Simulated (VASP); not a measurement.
# TePb (Fm-3m) in VASP: elastic constants with LDA

Aim: the elastic constants of TePb with LDA.

Program: VASP 6.6.1. These are calculated values, not measurements. Logs are shortened: lines on timing, memory, paths and dates and some standing lists are left out, and cuts for length are marked.

### Step 1. The cell of the first run

It takes space group Fm-3m (No. 225, cubic). Conventional cell: a = 6.382 Å, b = 6.382 Å, c = 6.382 Å, α = 90.00°, β = 90.00°, γ = 90.00°. Te (site symmetry m-3m) has 6 Pb at 3.19 Å within 4.2 Å. Within 4.2 Å of Pb (site symmetry m-3m) lie 6 Te at 3.19 Å.

### Step 2. Elastic constants, LDA

INCAR reads:

```
SYSTEM = TePb
  PREC = Accurate
  ENCUT = 500
  EDIFF = 1E-8
  ISMEAR = 0
  SIGMA = 0.01
  LREAL = .False.
  LASPH = .True.
  NELM = 120
  ALGO = Normal
  ISIF = 3
  LWAVE = .False.
  LCHARG = .False.
  GGA = CA
  NBANDS = 17
  IBRION = 6
  NFREE = 2
  POTIM = 0.015
  NSW = 1
  GGA_COMPAT = .False.
```

KPOINTS reads:

```
regular mesh
0
Gamma
  6 6 6
  0 0 0
```

POSCAR reads:

```
TePb
1.0
    3.1909121651      3.1909121651      0.0000000000
   -3.1909121651      3.1909121651      0.0000000000
    0.0000000000      3.1909121651      3.1909121651
Te Pb
1 1
Direct
    0.5000000000      0.5000000000      0.0000000000
    0.0000000000      0.0000000000      0.0000000000
```

Potentials or basis: VASP PAW LDA potentials, release 64 (Te, Pb_d).

Launch:

```
> cat potpaw_LDA.64/Te/POTCAR potpaw_LDA.64/Pb_d/POTCAR > POTCAR
> mpirun -np 1 vasp_std > vasp.out
```

OUTCAR:

```text
SYSTEM = TePb
   PREC = Accurate
   ENCUT = 500
   EDIFF = 1E-8
   ISMEAR = 0
   LREAL = .False.
   LASPH = .True.
   NELM = 120
   ISIF = 3
   GGA = CA
   IBRION = 6
   NFREE = 2
   POTIM = 0.015
   NSW = 1

 ion  position               nearest neighbor table
   1  0.500  0.500  0.000-   2 3.19   2 3.19   2 3.19   2 3.19   2 3.19   2 3.19
   2  0.000  0.000  0.000-   1 3.19   1 3.19   1 3.19   1 3.19   1 3.19   1 3.19

  LATTYP: Found a face centered cubic cell.
 ALAT       =     6.3818243302

  Lattice vectors:

 A1 = (   0.0000000000,   3.1909121651,   3.1909121651)
 A2 = (   3.1909121651,   0.0000000000,   3.1909121651)
 A3 = (   3.1909121651,   3.1909121651,   0.0000000000)

Analysis of symmetry for initial positions (statically):
=====================================================================
 Subroutine PRICEL returns:
 Original cell was already a primitive cell.

 Routine SETGRP: Setting up the symmetry group for a
 face centered cubic supercell.

 Subroutine GETGRP returns: Found 48 space group operations
 (whereof 48 operations were pure point group operations)
 out of a pool of 48 trial point group operations.

The static configuration has the point symmetry O_h .

Analysis of symmetry for dynamics (positions and initial velocities):
=====================================================================
 Subroutine PRICEL returns:
 Original cell was already a primitive cell.

 Routine SETGRP: Setting up the symmetry group for a
 face centered cubic supercell.

 Subroutine GETGRP returns: Found 48 space group operations
 (whereof 48 operations were pure point group operations)
 out of a pool of 48 trial point group operations.

The dynamic configuration has the point symmetry O_h .

 Subroutine INISYM returns: Found 48 space group operations
 (whereof 48 operations are pure point group operations),
 and found     1 'primitive' translations

----------------------------------------------------------------------------------------

                                     Primitive cell

  volume of cell :      64.9792

  direct lattice vectors                    reciprocal lattice vectors
     3.190912165  3.190912165  0.000000000     0.156695006  0.156695006 -0.156695006
    -3.190912165  3.190912165  0.000000000    -0.156695006  0.156695006 -0.156695006
     0.000000000  3.190912165  3.190912165     0.000000000  0.000000000  0.313390011

  length of vectors
     4.512631260  4.512631260  4.512631260     0.271403711  0.271403711  0.313390011

  position of ions in fractional coordinates (direct lattice)
     0.500000000  0.500000000  0.000000000
     0.000000000  0.000000000  0.000000000

  ion indices of the primitive-cell ions
   primitive index   ion index
                 1           1
                 2           2

----------------------------------------------------------------------------------------

 KPOINTS: regular mesh

Automatic generation of k-mesh.
 Grid dimensions read from file:
 generate k-points for:    6    6    6

 Generating k-lattice:

  Cartesian coordinates                     Fractional coordinates (reciprocal lattice)
     0.026115834  0.026115834 -0.026115834     0.166666667  0.000000000  0.000000000
    -0.026115834  0.026115834 -0.026115834     0.000000000  0.166666667  0.000000000
     0.000000000  0.000000000  0.052231669     0.000000000  0.000000000  0.166666667

  Length of vectors
     0.045233952  0.045233952  0.052231669

  Shift w.r.t. Gamma in fractional coordinates (k-lattice)
     0.000000000  0.000000000  0.000000000

 Subroutine IBZKPT returns following result:
 ===========================================

 Found     16 irreducible k-points:

 Following reciprocal coordinates:
            Coordinates               Weight
  0.000000  0.000000  0.000000      1.000000
  0.166667  0.000000  0.000000      8.000000
  0.333333  0.000000  0.000000      8.000000
  0.500000  0.000000  0.000000      4.000000
  0.166667  0.166667  0.000000     12.000000
  0.333333  0.166667  0.000000     24.000000
[... 40 lines left out ...]
   NUPDOWN=      -1.0000    fix difference up-down
   EMIN   =  10.00;   EMAX   =-10.00  energy-range for DOS
   EFERMI =   0.00;   METHOD = LEGACY
   ISMEAR =     0;   SIGMA  =   0.01  broadening in eV -4-tet -1-fermi 0-gaus
   EFERMI_NEDOS =   21; number of points for ismear=-14 and -15
   IALGO  =     38    algorithm
   IMIX   =      4    mixing-type and parameters
     AMIX     =   0.40;   BMIX     =  1.00
     AMIX_MAG =   1.60;   BMIX_MAG =  1.00
  volume/ion in A,a.u.               =      32.49       219.25
  Fermi-wavevector in a.u.,A,eV,Ry     =   1.105333  2.088777 16.623082  1.221762
  Thomas-Fermi vector in A             =   2.241819
   LORBIT       =      0    0 simple, 1 ext, 2 COOP (PROOUT), +10 PAW based schemes
   GGA     = CA    functional components
   LHFCALC =     F    Hartree Fock is set to
   AEXX    =    0.0000 exact exchange contribution
   IVDW    =     0    specifies the selected vdW correction
   LEPSILON=     F    determine dielectric tensor
   LRPA    =     F    only Hartree local field effects (RPA)
 finite differences with symmetry
 non-spin polarized calculation
 Gauss-broadening in eV      SIGMA  =   0.01
  energy-cutoff  :      500.00
  volume of cell :       64.98
 maximum number of plane-waves:      1676
 NGX is ok and might be reduce to    36
   NGX = 17   NGY = 17   NGZ = 17

--------------------------------------- Ionic step        1  -------------------------------------------

 number of electron      19.9999999 magnetization

 Free energy of the ion-electron system (eV)
  ---------------------------------------------------
  ext. energy  EPLUGINS =         0.00000000
  ---------------------------------------------------
  free energy    TOTEN  =        -8.77568251 eV

  energy without entropy =       -8.77568251  energy(sigma->0) =       -8.77568251

------------------------ aborting loop because EDIFF is reached ----------------------------------------

  FORCE on cell =-STRESS in cart. coord.  units (eV):
  Direction    XX          YY          ZZ          XY          YZ          ZX
  --------------------------------------------------------------------------------------
  -------------------------------------------------------------------------------------
  Total        0.0299711      0.0299711      0.0299711      0.0000000      0.0000000      0.0000000
  in kB        0.7389908      0.7389908      0.7389908      0.0000000      0.0000000      0.0000000
  external PRESSURE =       0.7389908 kB  Pullay stress =       0.0000000 kB
[... 89 lines left out ...]
  FREE ENERGIE OF THE ION-ELECTRON SYSTEM (eV)
  ---------------------------------------------------
  free  energy   TOTEN  =        -8.7685296630 eV

  energy  without entropy=       -8.7685296630  energy(sigma->0) =       -8.76852966

[... ionic steps 4 to 14 ...]

--------------------------------------- Ionic step       15  -------------------------------------------

 number of electron      19.9999999 magnetization

------------------------ aborting loop because EDIFF is reached ----------------------------------------
[... 67 lines left out ...]
--------------------------------------- Ionic step       17  -------------------------------------------

 number of electron      20.0000000 magnetization

 Free energy of the ion-electron system (eV)
  ---------------------------------------------------
  ext. energy  EPLUGINS =         0.00000000
  ---------------------------------------------------
  free energy    TOTEN  =        -8.77564111 eV

  energy without entropy =       -8.77564111  energy(sigma->0) =       -8.77564111

 E-fermi :   5.9930     XC(G=0):  -9.7398

 val. band max:        5.9197183722   @ k =   0.5000   0.0000   0.0000
 cond. band min:       6.4766731537   @ k =   0.5000   0.0000   0.0000
 fundamental gap:      0.5569547815
 Fermi energy:         5.9930133884

 k-point     1 :       0.0000    0.0000    0.0000
  band No.  band energies     occupation
      1     -10.8282      2.00000
      2     -10.8282      2.00000
      3     -10.8112      2.00000
      4     -10.8112      2.00000
      5     -10.8112      2.00000
      6      -6.4608      2.00000
[... 457 lines left out ...]
      4     -10.7884      2.00000
      5     -10.7884      2.00000
      6      -5.2536      2.00000
[... 9 lines left out ...]
     16      15.0620      0.00000
     17      15.7918      0.00000

 [... further k-points ...]

------------------------ aborting loop because EDIFF is reached ----------------------------------------

  FORCE on cell =-STRESS in cart. coord.  units (eV):
  Direction    XX          YY          ZZ          XY          YZ          ZX
  --------------------------------------------------------------------------------------
  -------------------------------------------------------------------------------------
  Total        0.0338585      0.0297702      0.0297702      0.0000000      0.0000000      0.0000000
  in kB        0.8348421      0.7340360      0.7340360      0.0000000      0.0000000      0.0000000
  external PRESSURE =       0.7676381 kB  Pullay stress =       0.0000000 kB
[... 17 lines left out ...]
  FREE ENERGIE OF THE ION-ELECTRON SYSTEM (eV)
  ---------------------------------------------------
  free  energy   TOTEN  =        -8.7756411101 eV

  energy  without entropy=       -8.7756411101  energy(sigma->0) =       -8.77564111

 INTERNAL STRAIN TENSORS FROM STRAINED CELLS
 ============================================

 INTERNAL STRAIN TENSOR FOR ION    1 for displacements in x,y,z  (eV/Angst):
          X           Y           Z          XY          YZ          ZX
  --------------------------------------------------------------------------------
  x     0.00000     0.00000     0.00000     0.00000     0.00000     0.00000
  y     0.00000     0.00000    -0.00000     0.00000     0.00000     0.00000
  z     0.00000     0.00000     0.00000     0.00000     0.00000     0.00000

 INTERNAL STRAIN TENSORS FROM DISPLACED ATOMS
 ============================================

 INTERNAL STRAIN TENSOR FOR ION    1 for displacements in x,y,z  (eV/Angst):
          X           Y           Z          XY          YZ          ZX
  --------------------------------------------------------------------------------
  x     0.00000     0.00000     0.00000     0.00000     0.00000     0.00000
  y     0.00000     0.00000     0.00000     0.00000     0.00000     0.00000
  z     0.00000     0.00000     0.00000     0.00000     0.00000     0.00000

 INTERNAL STRAIN TENSOR FOR ION    2 for displacements in x,y,z  (eV/Angst):
          X           Y           Z          XY          YZ          ZX
  --------------------------------------------------------------------------------
  x     0.00000     0.00000     0.00000     0.00000     0.00000     0.00000
  y     0.00000     0.00000     0.00000     0.00000     0.00000     0.00000
  z     0.00000     0.00000     0.00000     0.00000     0.00000     0.00000

 Eigenvectors and eigenvalues of the dynamical matrix
 ----------------------------------------------------

   1 f  =    1.073503 THz     6.745018 2PiTHz   35.808202 cm-1     4.439649 meV
             X         Y         Z           dx          dy          dz
      0.000000  3.190912  0.000000    -0.785630    0.000000    0.000000
      0.000000  0.000000  0.000000     0.618696   -0.000000    0.000000
[... 21 lines left out ...]
   6 f/i=    0.001836 THz     0.011537 2PiTHz    0.061249 cm-1     0.007594 meV
             X         Y         Z           dx          dy          dz
      0.000000  3.190912  0.000000    -0.000000    0.618696    0.000000
      0.000000  0.000000  0.000000    -0.000000    0.785630    0.000000

--------------------------------------------------------------------------------------------------------

 ELASTIC MODULI CONTR FROM IONIC RELAXATION (kBar)
 Direction    XX          YY          ZZ          XY          YZ          ZX
 --------------------------------------------------------------------------------
 XX           0.0000      0.0000      0.0000      0.0000      0.0000      0.0000
 YY           0.0000      0.0000      0.0000      0.0000      0.0000      0.0000
 ZZ           0.0000      0.0000      0.0000      0.0000      0.0000      0.0000
 XY           0.0000      0.0000      0.0000      0.0000      0.0000      0.0000
 YZ           0.0000      0.0000      0.0000      0.0000      0.0000      0.0000
 ZX           0.0000      0.0000      0.0000      0.0000      0.0000      0.0000
 --------------------------------------------------------------------------------

 TOTAL ELASTIC MODULI (kBar)
 Direction    XX          YY          ZZ          XY          YZ          ZX
 --------------------------------------------------------------------------------
 XX        1382.5221     53.0786     53.0786      0.0000      0.0000      0.0000
 YY          53.0786   1382.5221     53.0786      0.0000      0.0000     -0.0000
 ZZ          53.0786     53.0786   1382.5221      0.0000      0.0000     -0.0000
 XY           0.0000      0.0000      0.0000    155.4417      0.0000     -0.0000
 YZ           0.0000      0.0000      0.0000      0.0000    155.4417      0.0000
 ZX           0.0000     -0.0000     -0.0000     -0.0000      0.0000    155.4417
 --------------------------------------------------------------------------------
```

It took 7.8 min on 1 thread of Intel Xeon Platinum 8488C (Sapphire Rapids), shared host; peak memory 0.27 GiB.

What came out:

```
Elastic constants C11, C12, C44                         : 138, 5, 16 GPa
Voigt bulk modulus                                      : 50 GPa
Highest phonon frequency at Γ, LO-TO splitting left out : 36 cm⁻¹
```

Phonon frequencies in cm⁻¹ (negative: imaginary):
```tsv
q point	frequencies
(0.000, 0.000, 0.000)	0 0 0 36 36 36
```

Elastic tensor in Voigt notation (GPa, in the Cartesian axes of the cell as first typed):
```
138   5   5   0   0   0
  5 138   5   0   0   0
  5   5 138   0   0   0
  0   0   0  16   0   0
  0   0   0   0  16   0
  0   0   0   0   0  16
```

Clamped-ion elastic tensor (GPa):
```
138   5   5   0   0   0
  5 138   5   0   0   0
  5   5 138   0   0   0
  0   0   0  16   0   0
  0   0   0   0  16   0
  0   0   0   0   0  16
```

On the elastic constants: the cell is under a pressure of 0.07 GPa, the mean of the first three numbers on OUTCAR's first "in kB" line. VASP's IBRION = 6 tables leave the pressure out of the nine constants of the upper-left block (C11, C12, …, C33). This is a convention, and it matters only for a stressed cell: the moduli and the test of stability need the slopes of stress against strain, which include it. So 0.07 GPa was added to those nine, and the others, such as C44, are unchanged. The table in the OUTCAR excerpt is as VASP printed it.

Caveat: spin-orbit coupling is left out, which moves the levels of the heavy elements.
